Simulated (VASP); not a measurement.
# Co2Si (P6_3/mmc) in VASP: further runs

The runs below take Co2Si through single point, relaxation of cell and atoms, with PBE.

Everything below comes from runs of VASP 6.6.1. Logs are shortened: lines on timing, memory, paths and dates and some standing lists are left out, and cuts for length are marked.

### 1 The cell of the first run

It takes space group P6_3/mmc (No. 194, hexagonal). The conventional cell has a = 3.888 Å, b = 3.888 Å, c = 4.894 Å, α = 90.00°, β = 90.00°, γ = 120.00°. Within 3.0 Å of Co (site symmetry -6m2) lie 5 Si at 2.24 to 2.45 Å and 6 Co at 2.56 Å. Co (site symmetry -3m) has 8 Co at 2.45 to 2.56 Å and 6 Si at 2.56 Å within 3.2 Å. Within 3.0 Å of Si (site symmetry -6m2) lie 11 Co at 2.24 to 2.56 Å.

### 2 Single point, PBE

INCAR reads:

```
ALGO     = Fast           # electronic algorithm
EDIFF    = 1E-6           # SCF threshold, eV
ENCUT    = 520            # plane-wave cutoff, eV
GGA      = PE             # functional
ISIF     = 2              # what is computed and relaxed
ISMEAR   = 0              # smearing method
LASPH    = True           # aspherical terms in the spheres
LCHARG   = False          # write CHGCAR
LREAL    = False          # projectors in reciprocal space
LWAVE    = False          # write WAVECAR
NBANDS   = 31             # bands
NELM     = 60             # most SCF steps
PREC     = Accurate       # precision mode
SIGMA    = 0.1            # smearing width, eV
```

KPOINTS reads:

```
k-points
0
Gamma
  12 12 8
```

POSCAR reads:

```
Co2Si
1.0
    3.8882434053      0.0000000000      0.0000000000
   -1.9441217026      3.3673175651      0.0000000000
    0.0000000000      0.0000000000      4.8940437352
Co Si
4 2
Direct
    0.6666666667      0.3333333333      0.2500000000
    0.0000000000      0.0000000000      0.5000000000
    0.0000000000      0.0000000000      0.0000000000
    0.3333333333      0.6666666667      0.7500000000
    0.3333333333      0.6666666667      0.2500000000
    0.6666666667      0.3333333333      0.7500000000
```

Potentials or basis: VASP PAW PBE potentials, release 64 (Co, Si).

Run with:

```
$ cat potpaw_PBE.64/Co/POTCAR potpaw_PBE.64/Si/POTCAR > POTCAR
$ mpirun -np 1 vasp_std > vasp.out
```

OUTCAR:

```text
EDIFF = 1E-6
   ENCUT = 520
   GGA = PE
   ISIF = 2
   ISMEAR = 0
   LASPH = True
   LREAL = False
   NELM = 60
   PREC = Accurate

 ion  position               nearest neighbor table
   1  0.667  0.333  0.250-   5 2.24   5 2.24   5 2.24   6 2.45   6 2.45   2 2.56   3 2.56   2 2.56
                             3 2.56   2 2.56   3 2.56
   2  0.000  0.000  0.500-   3 2.45   3 2.45   4 2.56   5 2.56   6 2.56   1 2.56   4 2.56   5 2.56
                             1 2.56   6 2.56   1 2.56   6 2.56   4 2.56   5 2.56
   3  0.000  0.000  0.000-   2 2.45   2 2.45   4 2.56   5 2.56   6 2.56   1 2.56   4 2.56   5 2.56
                             1 2.56   6 2.56   1 2.56   6 2.56   4 2.56   5 2.56
   4  0.333  0.667  0.750-   6 2.24   6 2.24   6 2.24   5 2.45   5 2.45   2 2.56   3 2.56   3 2.56
                             2 2.56   3 2.56   2 2.56
   5  0.333  0.667  0.250-   1 2.24   1 2.24   1 2.24   4 2.45   4 2.45   3 2.56   2 2.56   3 2.56
                             2 2.56   3 2.56   2 2.56
   6  0.667  0.333  0.750-   4 2.24   4 2.24   4 2.24   1 2.45   1 2.45   3 2.56   2 2.56   2 2.56
                             3 2.56   2 2.56   3 2.56

  LATTYP: Found a hexagonal cell.
 ALAT       =     3.8882434053
 C/A-ratio  =     1.2586773062

  Lattice vectors:

 A1 = (   3.8882434053,   0.0000000000,   0.0000000000)
 A2 = (  -1.9441217026,   3.3673175651,   0.0000000000)
 A3 = (   0.0000000000,   0.0000000000,   4.8940437352)

Analysis of symmetry for initial positions (statically):
=====================================================================
 Subroutine PRICEL returns:
 Original cell was already a primitive cell.

 Routine SETGRP: Setting up the symmetry group for a
 hexagonal supercell.

 Subroutine GETGRP returns: Found 24 space group operations
 (whereof 12 operations were pure point group operations)
 out of a pool of 24 trial point group operations.

The static configuration has the point symmetry D_3d.
 The point group associated with its full space group is D_6h.

Analysis of symmetry for dynamics (positions and initial velocities):
=====================================================================
 Subroutine PRICEL returns:
 Original cell was already a primitive cell.

 Routine SETGRP: Setting up the symmetry group for a
 hexagonal supercell.

 Subroutine GETGRP returns: Found 24 space group operations
 (whereof 12 operations were pure point group operations)
 out of a pool of 24 trial point group operations.

The dynamic configuration has the point symmetry D_3d.
 The point group associated with its full space group is D_6h.

 Subroutine INISYM returns: Found 24 space group operations
 (whereof 12 operations are pure point group operations),
 and found     1 'primitive' translations

----------------------------------------------------------------------------------------

                                     Primitive cell

  volume of cell :      64.0775

  direct lattice vectors                    reciprocal lattice vectors
     3.888243405  0.000000000  0.000000000     0.257185545  0.148486144  0.000000000
    -1.944121703  3.367317565  0.000000000     0.000000000  0.296972287  0.000000000
     0.000000000  0.000000000  4.894043735     0.000000000  0.000000000  0.204330009

  length of vectors
     3.888243405  3.888243405  4.894043735     0.296972287  0.296972287  0.204330009

  position of ions in fractional coordinates (direct lattice)
     0.666666667  0.333333333  0.250000000
     0.000000000  0.000000000  0.500000000
     0.000000000  0.000000000  0.000000000
     0.333333333  0.666666667  0.750000000
     0.333333333  0.666666667  0.250000000
     0.666666667  0.333333333  0.750000000

  ion indices of the primitive-cell ions
   primitive index   ion index
                 1           1
                 2           2
                 3           3
                 4           4
                 5           5
                 6           6

----------------------------------------------------------------------------------------

 KPOINTS: k-points

Automatic generation of k-mesh.
 Grid dimensions read from file:
 generate k-points for:   12   12    8

 Generating k-lattice:

  Cartesian coordinates                     Fractional coordinates (reciprocal lattice)
     0.021432129  0.012373845  0.000000000     0.083333333  0.000000000  0.000000000
     0.000000000  0.024747691  0.000000000     0.000000000  0.083333333  0.000000000
     0.000000000  0.000000000  0.025541251     0.000000000  0.000000000  0.125000000

  Length of vectors
     0.024747691  0.024747691  0.025541251

  Shift w.r.t. Gamma in fractional coordinates (k-lattice)
     0.000000000  0.000000000  0.000000000

 Subroutine IBZKPT returns following result:
 ===========================================

 Found     95 irreducible k-points:

 Following reciprocal coordinates:
            Coordinates               Weight
  0.000000  0.000000  0.000000      1.000000
  0.083333  0.000000  0.000000      6.000000
  0.166667  0.000000  0.000000      6.000000
  0.250000  0.000000  0.000000      6.000000
  0.333333  0.000000  0.000000      6.000000
  0.416667  0.000000  0.000000      6.000000
[... 16 lines left out ...]
  0.250000  0.000000  0.125000     12.000000
  0.333333  0.000000  0.125000     12.000000
 [... further k-points ...]
   k-points           NKPTS =     95   k-points in BZ     NKDIM =     95   number of bands    NBANDS=     31
   number of dos      NEDOS =    301   number of ions     NIONS =      6
   total plane-waves  NPLWV =  32400
   dimension x,y,z NGX =    30 NGY =   30 NGZ =   36
   dimension x,y,z NGXF=    60 NGYF=   60 NGZF=   72
   ions per type =               4   2
   NGX,Y,Z   is equivalent  to a cutoff of  12.83, 12.83, 12.23 a.u.
   NGXF,Y,Z  is equivalent  to a cutoff of  25.65, 25.65, 24.46 a.u.
 SYSTEM =  unknown system
   PREC   = accura    normal or accurate (medium, high low for compatibility)
   ISTART =      0    job   : 0-new  1-cont  2-samecut
   ICHARG =      2    charge: 1-file 2-atom 10-const
   ISPIN  =      1    spin polarized calculation?
   LNONCOLLINEAR =      F non collinear calculations
   LSORBIT =      F    spin-orbit coupling
   LASPH  =      T    aspherical Exc in radial PAW
   ENCUT  =  520.0 eV  38.22 Ry    6.18 a.u.   7.23  7.23  9.10*2*pi/ulx,y,z
   NELM   =     60;   NELMIN=  2; NELMDL= -5     # of ELM steps
   EDIFF  = 0.1E-05   stopping-criterion for ELM
   LREAL  =      F    real-space projection
   EDIFFG = 0.1E-04   stopping-criterion for IOM
   NSW    =      0    number of steps for IOM
   IBRION =     -1    ionic relax: 0-MD 1-quasi-New 2-CG
   NFREE  =      0    steps in history (QN), initial steepest desc. (CG)
   ISIF   =      2    stress and relaxation
   ISYM   =      2    0-nonsym 1-usesym 2-fastsym
   POTIM  = 0.5000    time-step for ionic-motion
   TEBEG  =    0.0;   TEEND  =   0.0 temperature during run
   PSTRESS=    0.0 pullay stress
   NELECT =      44.0000    total number of electrons
   NUPDOWN=      -1.0000    fix difference up-down
   EMIN   =  10.00;   EMAX   =-10.00  energy-range for DOS
   EFERMI =   0.00;   METHOD = LEGACY
   ISMEAR =     0;   SIGMA  =   0.10  broadening in eV -4-tet -1-fermi 0-gaus
   EFERMI_NEDOS =   21; number of points for ismear=-14 and -15
   IALGO  =     68    algorithm
   IMIX   =      4    mixing-type and parameters
     AMIX     =   0.40;   BMIX     =  1.00
     AMIX_MAG =   1.60;   BMIX_MAG =  1.00
  volume/ion in A,a.u.               =      10.68        72.07
  Fermi-wavevector in a.u.,A,eV,Ry     =   1.444300  2.729330 28.381768  2.086001
  Thomas-Fermi vector in A             =   2.562610
   LORBIT       =      0    0 simple, 1 ext, 2 COOP (PROOUT), +10 PAW based schemes
   GGA     = PE    functional components
   LHFCALC =     F    Hartree Fock is set to
   AEXX    =    0.0000 exact exchange contribution
   IVDW    =     0    specifies the selected vdW correction
   LEPSILON=     F    determine dielectric tensor
   LRPA    =     F    only Hartree local field effects (RPA)
 non-spin polarized calculation
 RMM-DIIS sequential band-by-band and
 Gauss-broadening in eV      SIGMA  =   0.10
  energy-cutoff  :      520.00
  volume of cell :       64.08
 maximum number of plane-waves:      1744
 NGX is ok and might be reduce to    30
   NGX = 15   NGY = 15   NGZ = 19

 number of electron      44.0000009 magnetization

 Free energy of the ion-electron system (eV)
  ---------------------------------------------------
  ext. energy  EPLUGINS =         0.00000000
  ---------------------------------------------------
  free energy    TOTEN  =       -41.28612974 eV

  energy without entropy =      -41.25903416  energy(sigma->0) =      -41.27258195

 E-fermi :  11.5128     XC(G=0): -13.1408

 val. band max:       11.5114988747   @ k =   0.3333   0.0000   0.0000
 cond. band min:      11.5181098825   @ k =   0.2500   0.1667   0.1250
 fundamental gap:      0.0066110078
 Fermi energy:        11.5127773369

 k-point     1 :       0.0000    0.0000    0.0000
  band No.  band energies     occupation
      1      -0.7106      2.00000
      2       3.7406      2.00000
      3       5.4977      2.00000
      4       6.8088      2.00000
      5       6.8088      2.00000
      6       8.0612      2.00000
[... 23 lines left out ...]
     30      16.5351      0.00000
     31      16.5351      0.00000

 k-point     2 :       0.0833    0.0000    0.0000
  band No.  band energies     occupation
      1      -0.6203      2.00000
      2       3.7433      2.00000
      3       5.5594      2.00000
      4       6.8142      2.00000
      5       6.8589      2.00000
      6       7.7588      2.00000
[... 23 lines left out ...]
     30      16.5702      0.00000
     31      16.7365      0.00000

 k-point     3 :       0.1667    0.0000    0.0000
  band No.  band energies     occupation
      1      -0.3524      2.00000
      2       3.7359      2.00000
      3       5.7406      2.00000
      4       6.7668      2.00000
      5       7.0064      2.00000
      6       7.3297      2.00000
[... 23 lines left out ...]
     30      17.3974      0.00000
     31      17.8164      0.00000

 k-point     4 :       0.2500    0.0000    0.0000
  band No.  band energies     occupation
      1       0.0822      2.00000
      2       3.6685      2.00000
      3       6.0280      2.00000
      4       6.3449      2.00000
      5       7.1444      2.00000
      6       7.2417      2.00000
[... 23 lines left out ...]
     30      18.1967      0.00000
     31      18.7737      0.00000

 k-point     5 :       0.3333    0.0000    0.0000
  band No.  band energies     occupation
      1       0.6611      2.00000
      2       3.4502      2.00000
      3       5.7020      2.00000
      4       6.3943      2.00000
      5       7.2526      2.00000
      6       7.5465      2.00000
[... 23 lines left out ...]
     30      18.5571      0.00000
     31      18.5822      0.00000
[... 542 lines left out ...]
     30      16.5095      0.00000
     31      16.6300      0.00000

 k-point    22 :       0.1667    0.0000    0.1250
  band No.  band energies     occupation
      1      -0.2568      2.00000
      2       3.3986      2.00000
      3       5.8415      2.00000
      4       6.9414      2.00000
      5       7.0264      2.00000
      6       7.3196      2.00000
[... 23 lines left out ...]
     30      17.2902      0.00000
     31      17.7427      0.00000

 k-point    23 :       0.2500    0.0000    0.1250
  band No.  band energies     occupation
      1       0.1754      2.00000
      2       3.4650      2.00000
      3       5.7640      2.00000
      4       6.6050      2.00000
      5       7.2578      2.00000
      6       7.2961      2.00000
[... 23 lines left out ...]
     30      17.6836      0.00000
     31      18.8940      0.00000

 k-point    24 :       0.3333    0.0000    0.1250
  band No.  band energies     occupation
      1       0.7506      2.00000
      2       3.3873      2.00000
      3       5.4795      2.00000
      4       6.3524      2.00000
      5       7.5225      2.00000
      6       7.5559      2.00000
[... 23 lines left out ...]
     30      17.6510      0.00000
     31      19.2925      0.00000

 [... further k-points ...]

------------------------ aborting loop because EDIFF is reached ----------------------------------------

  FORCE on cell =-STRESS in cart. coord.  units (eV):
  Direction    XX          YY          ZZ          XY          YZ          ZX
  --------------------------------------------------------------------------------------
  -------------------------------------------------------------------------------------
  Total       -0.0084009     -0.0084009     -0.0814621     -0.0000000      0.0000000      0.0000000
  in kB       -0.2100545     -0.2100545     -2.0368589     -0.0000000      0.0000000      0.0000000
  external PRESSURE =      -0.8189893 kB  Pullay stress =       0.0000000 kB

 VOLUME and BASIS-vectors are now :
 -----------------------------------------------------------------------------
  energy-cutoff  :      520.00
  volume of cell :       64.08
      direct lattice vectors                 reciprocal lattice vectors
     3.888243405  0.000000000  0.000000000     0.257185545  0.148486144  0.000000000
    -1.944121703  3.367317565  0.000000000     0.000000000  0.296972287  0.000000000
     0.000000000  0.000000000  4.894043735     0.000000000  0.000000000  0.204330009

 POSITION                                       TOTAL-FORCE (eV/Angst)
 -----------------------------------------------------------------------------------
      1.94412      1.12244      1.22351        -0.000000     -0.000000      0.000000
      0.00000      0.00000      2.44702        -0.000000     -0.000000      0.000000
      0.00000      0.00000      0.00000        -0.000000     -0.000000      0.000000
     -0.00000      2.24488      3.67053         0.000000     -0.000000      0.000000
     -0.00000      2.24488      1.22351         0.000000     -0.000000      0.000000
      1.94412      1.12244      3.67053        -0.000000      0.000000      0.000000
 -----------------------------------------------------------------------------------
    total drift:                                0.000000     -0.000000      0.000000

  FREE ENERGIE OF THE ION-ELECTRON SYSTEM (eV)
  ---------------------------------------------------
  free  energy   TOTEN  =       -41.2861297445 eV

  energy  without entropy=      -41.2590341642  energy(sigma->0) =      -41.27258195
```

Run time: 2.1 min. Hardware: 1 thread of Intel Xeon 6975P-C (Granite Rapids), shared host; peak memory 0.28 GiB.

Results:

```
Free energy            : -41.2861 eV
Pressure               : -0.1 GPa
Band gap on the k mesh : zero (bands 22 and 23 overlap by 0.79 eV)
```

Stress tensor (GPa, compression positive):
```
-0.02  0.00  0.00
 0.00 -0.02  0.00
 0.00  0.00 -0.20
```

Levels at points of the mesh, in eV from the Fermi level:
```
           k point  band 20  band 21  band 22  band 23  band 24  band 25
(0.00, 0.00, 0.00)    -0.31     0.35     0.35     1.05     3.50     3.65
(0.50, 0.00, 0.00)    -0.56    -0.55    -0.28    -0.11     0.27     0.36
(0.00, 0.00, 0.50)    -0.33    -0.33    -0.33     2.94     2.94     4.19
(0.50, 0.00, 0.50)    -0.87    -0.37    -0.37     0.03     0.03     1.93
```

(Continued in part 2 of 2.)
